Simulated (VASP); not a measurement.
# V2O5 (cubic X2O5 type) (Pn-3m) in VASP: single point with PBE

Aim: the single point of V2O5 (cubic X2O5 type) with PBE.

Program: VASP 6.6.1. These are calculated values, not measurements. Logs are shortened: lines on timing, memory, paths and dates and some standing lists are left out, and cuts for length are marked.

## Step 1: The cell of the first run

It takes space group Pn-3m (No. 224, cubic). The conventional cell has a = 4.931 Å, b = 4.931 Å, c = 4.931 Å, α = 90.00°, β = 90.00°, γ = 90.00°. V (site symmetry -3m) has 12 O at 2.14 to 2.47 Å within 2.8 Å. Within 2.8 Å of O (site symmetry -3m) lie 6 O at 2.14 Å and 6 V at 2.47 Å. O (site symmetry -42m) has 4 V at 2.14 Å and 8 O at 2.14 to 2.47 Å within 2.8 Å.

## Step 2: Single point, PBE

INCAR

```
PREC = Accurate
ENCUT = 520
EDIFF = 1E-7
ISMEAR = -1
SIGMA = 0.06122561905347299
LREAL = F
LASPH = T
NELM = 80
ALGO = Normal
ISIF = 2
LWAVE = F
LCHARG = F
GGA = PE
NBANDS = 69
```

KPOINTS

```
regular mesh
0
Gamma
  11 11 11
```

POSCAR

```
V2O5
1.0
    4.9314117617      0.0000000000      0.0000000000
    0.0000000000      4.9314117617      0.0000000000
    0.0000000000      0.0000000000      4.9314117617
V O
4 10
Direct
    0.0000000000      0.0000000000      0.0000000000
    0.5000000000      0.5000000000      0.0000000000
    0.5000000000      0.0000000000      0.5000000000
    0.0000000000      0.5000000000      0.5000000000
    0.5000000000      0.0000000000      0.0000000000
    0.0000000000      0.5000000000      0.0000000000
    0.0000000000      0.0000000000      0.5000000000
    0.5000000000      0.5000000000      0.5000000000
    0.7500000000      0.7500000000      0.2500000000
    0.7500000000      0.2500000000      0.7500000000
    0.2500000000      0.7500000000      0.7500000000
    0.7500000000      0.2500000000      0.2500000000
    0.2500000000      0.7500000000      0.2500000000
    0.2500000000      0.2500000000      0.7500000000
```

Potentials or basis: VASP PAW PBE potentials, release 64 (V_sv, O).

Started as:

```console
cat potpaw_PBE.64/V_sv/POTCAR potpaw_PBE.64/O/POTCAR > POTCAR
mpirun -np 1 vasp_std > vasp.out
```

OUTCAR:

```text
PREC = Accurate
   ENCUT = 520
   EDIFF = 1E-7
   ISMEAR = -1
   LREAL = F
   LASPH = T
   NELM = 80
   ISIF = 2
   GGA = PE

 ion  position               nearest neighbor table
   1  0.000  0.000  0.000-   9 2.14  10 2.14  11 2.14  12 2.14  13 2.14  14 2.14
   2  0.500  0.500  0.000-   9 2.14  10 2.14  11 2.14  12 2.14  13 2.14  14 2.14
   3  0.500  0.000  0.500-   9 2.14  10 2.14  11 2.14  12 2.14  13 2.14  14 2.14
   4  0.000  0.500  0.500-   9 2.14  10 2.14  11 2.14  12 2.14  13 2.14  14 2.14
   5  0.500  0.000  0.000-
   6  0.000  0.500  0.000-
   7  0.000  0.000  0.500-
   8  0.500  0.500  0.500-
   9  0.750  0.750  0.250-   1 2.14   2 2.14   3 2.14   4 2.14
  10  0.750  0.250  0.750-   1 2.14   2 2.14   3 2.14   4 2.14
  11  0.250  0.750  0.750-   1 2.14   2 2.14   3 2.14   4 2.14
  12  0.750  0.250  0.250-   1 2.14   2 2.14   3 2.14   4 2.14
  13  0.250  0.750  0.250-   1 2.14   2 2.14   3 2.14   4 2.14
  14  0.250  0.250  0.750-   1 2.14   2 2.14   3 2.14   4 2.14

  LATTYP: Found a simple cubic cell.
 ALAT       =     4.9314117617

  Lattice vectors:

 A1 = (   4.9314117617,   0.0000000000,   0.0000000000)
 A2 = (   0.0000000000,   4.9314117617,   0.0000000000)
 A3 = (   0.0000000000,   0.0000000000,   4.9314117617)

Analysis of symmetry for initial positions (statically):
=====================================================================
 Subroutine PRICEL returns:
 Original cell was already a primitive cell.

 Routine SETGRP: Setting up the symmetry group for a
 simple cubic supercell.

 Subroutine GETGRP returns: Found 48 space group operations
 (whereof 12 operations were pure point group operations)
 out of a pool of 48 trial point group operations.

The static configuration has the point symmetry D_3d.
 The point group associated with its full space group is O_h .

Analysis of symmetry for dynamics (positions and initial velocities):
=====================================================================
 Subroutine PRICEL returns:
 Original cell was already a primitive cell.

 Routine SETGRP: Setting up the symmetry group for a
 simple cubic supercell.

 Subroutine GETGRP returns: Found 48 space group operations
 (whereof 12 operations were pure point group operations)
 out of a pool of 48 trial point group operations.

The dynamic configuration has the point symmetry D_3d.
[... 137 lines left out ...]
   EMIN   =  10.00;   EMAX   =-10.00  energy-range for DOS
   EFERMI =   0.00;   METHOD = LEGACY
   ISMEAR =    -1;   SIGMA  =   0.06  broadening in eV -4-tet -1-fermi 0-gaus
   EFERMI_NEDOS =   21; number of points for ismear=-14 and -15
   IALGO  =     38    algorithm
   IMIX   =      4    mixing-type and parameters
     AMIX     =   0.40;   BMIX     =  1.00
     AMIX_MAG =   1.60;   BMIX_MAG =  1.00
  volume/ion in A,a.u.               =       8.57        57.81
  Fermi-wavevector in a.u.,A,eV,Ry     =   1.600207  3.023953 34.839939  2.560663
  Thomas-Fermi vector in A             =   2.697379
   LORBIT       =      0    0 simple, 1 ext, 2 COOP (PROOUT), +10 PAW based schemes
   GGA     = PE    functional components
   LHFCALC =     F    Hartree Fock is set to
   AEXX    =    0.0000 exact exchange contribution
   IVDW    =     0    specifies the selected vdW correction
   LEPSILON=     F    determine dielectric tensor
   LRPA    =     F    only Hartree local field effects (RPA)
 non-spin polarized calculation
  energy-cutoff  :      520.00
  volume of cell :      119.93
 maximum number of plane-waves:      3248
 NGX is ok and might be reduce to    40
   NGX = 19   NGY = 19   NGZ = 19

 number of electron     111.9999957 magnetization

 Free energy of the ion-electron system (eV)
  ---------------------------------------------------
  ext. energy  EPLUGINS =         0.00000000
  ---------------------------------------------------
  free energy    TOTEN  =       -92.32261137 eV

  energy without entropy =      -92.19719995  energy(sigma->0) =      -92.25990566

 E-fermi :   7.3267     XC(G=0): -12.7714

 val. band max:        7.3266346518   @ k =   0.1818   0.0000   0.0000
 cond. band min:       7.3268307586   @ k =   0.2727   0.0000   0.0000
 fundamental gap:      0.0001961068
 Fermi energy:         7.3267091493

 k-point     1 :       0.0000    0.0000    0.0000
  band No.  band energies     occupation
      1     -58.0916      2.00000
      2     -58.0829      2.00000
      3     -58.0829      2.00000
      4     -58.0829      2.00000
      5     -31.9181      2.00000
      6     -31.9181      2.00000
[... 1693 lines left out ...]
     67       8.6507      0.00000
     68       8.7169      0.00000

 [... further k-points ...]

 [bands above 68 left out]

------------------------ aborting loop because EDIFF is reached ----------------------------------------

  FORCE on cell =-STRESS in cart. coord.  units (eV):
  Direction    XX          YY          ZZ          XY          YZ          ZX
  --------------------------------------------------------------------------------------
  -------------------------------------------------------------------------------------
  Total        0.3035450      0.3035450      0.3035450      0.0000000     -0.0000000     -0.0000000
  in kB        4.0552708      4.0552708      4.0552708      0.0000000     -0.0000000     -0.0000000
  external PRESSURE =       4.0552708 kB  Pullay stress =       0.0000000 kB

 VOLUME and BASIS-vectors are now :
 -----------------------------------------------------------------------------
  energy-cutoff  :      520.00
  volume of cell :      119.93
      direct lattice vectors                 reciprocal lattice vectors
     4.931411762  0.000000000  0.000000000     0.202781688  0.000000000  0.000000000
     0.000000000  4.931411762  0.000000000     0.000000000  0.202781688  0.000000000
     0.000000000  0.000000000  4.931411762     0.000000000  0.000000000  0.202781688

 POSITION                                       TOTAL-FORCE (eV/Angst)
 -----------------------------------------------------------------------------------
      0.00000      0.00000      0.00000        -0.000000      0.000000      0.000000
      2.46571      2.46571      0.00000        -0.000000      0.000000      0.000000
      2.46571      0.00000      2.46571        -0.000000      0.000000      0.000000
      0.00000      2.46571      2.46571        -0.000000      0.000000      0.000000
      2.46571      0.00000      0.00000        -0.000000      0.000000      0.000000
      0.00000      2.46571      0.00000        -0.000000      0.000000      0.000000
      0.00000      0.00000      2.46571        -0.000000      0.000000      0.000000
      2.46571      2.46571      2.46571        -0.000000      0.000000      0.000000
      3.69856      3.69856      1.23285         0.000000      0.000000      0.000000
      3.69856      1.23285      3.69856        -0.000000     -0.000000      0.000000
      1.23285      3.69856      3.69856         0.000000     -0.000000      0.000000
      3.69856      1.23285      1.23285        -0.000000      0.000000     -0.000000
      1.23285      3.69856      1.23285        -0.000000     -0.000000     -0.000000
      1.23285      1.23285      3.69856         0.000000      0.000000      0.000000
 -----------------------------------------------------------------------------------
    total drift:                               -0.000000      0.000000     -0.000000

  FREE ENERGIE OF THE ION-ELECTRON SYSTEM (eV)
  ---------------------------------------------------
  free  energy   TOTEN  =       -92.3226113675 eV

  energy  without entropy=      -92.1971999482  energy(sigma->0) =      -92.25990566
```

OSZICAR:

```text
N       E                     dE             d eps       ncg     rms          rms(c)
[... 14 lines left out ...]
DAV:  15    -0.923233483329E+02    0.62942E-03   -0.27723E-03 10091   0.232E-01    0.372E-01
DAV:  16    -0.923227968479E+02    0.55149E-03   -0.53946E-03 10914   0.267E-01    0.185E-01
DAV:  17    -0.923226192858E+02    0.17756E-03   -0.42677E-04 10608   0.912E-02    0.381E-02
DAV:  18    -0.923226128905E+02    0.63953E-05   -0.31176E-05 10659   0.191E-02    0.110E-02
DAV:  19    -0.923226123059E+02    0.58464E-06   -0.18399E-06  9493   0.679E-03    0.828E-03
DAV:  20    -0.923226115281E+02    0.77779E-06   -0.34964E-06  9939   0.722E-03    0.598E-03
DAV:  21    -0.923226113531E+02    0.17496E-06   -0.31868E-07  6729   0.227E-03    0.255E-03
DAV:  22    -0.923226113675E+02   -0.14412E-07   -0.15619E-07  5231   0.133E-03
   1 F= -.92322611E+02 E0= -.92259906E+02  d E =-.125411E+00
```

stdout:

```text
POSCAR found type information on POSCAR V O
 POSCAR found :  2 types and      14 ions
 scaLAPACK will be used
 LDA part: xc-table for (Slater+PW92), standard interpolation
 POSCAR, INCAR and KPOINTS ok, starting setup
 FFT: planning ... GRIDC
 FFT: planning ... GRID_SOFT
 FFT: planning ... GRID
 WAVECAR not read
 entering main loop
```

Run time: 6.1 min. Hardware: 1 thread of AMD EPYC 9R45 (Zen 5), shared host; peak memory 0.41 GiB.

What came out:

```yaml
Free_energy: -92.3226 eV
Pressure: 0.4 GPa
Band_gap_on_the_k_mesh: zero (bands 56 and 57 overlap by 0.60 eV)
```

Caveat: the run has no spin polarisation.
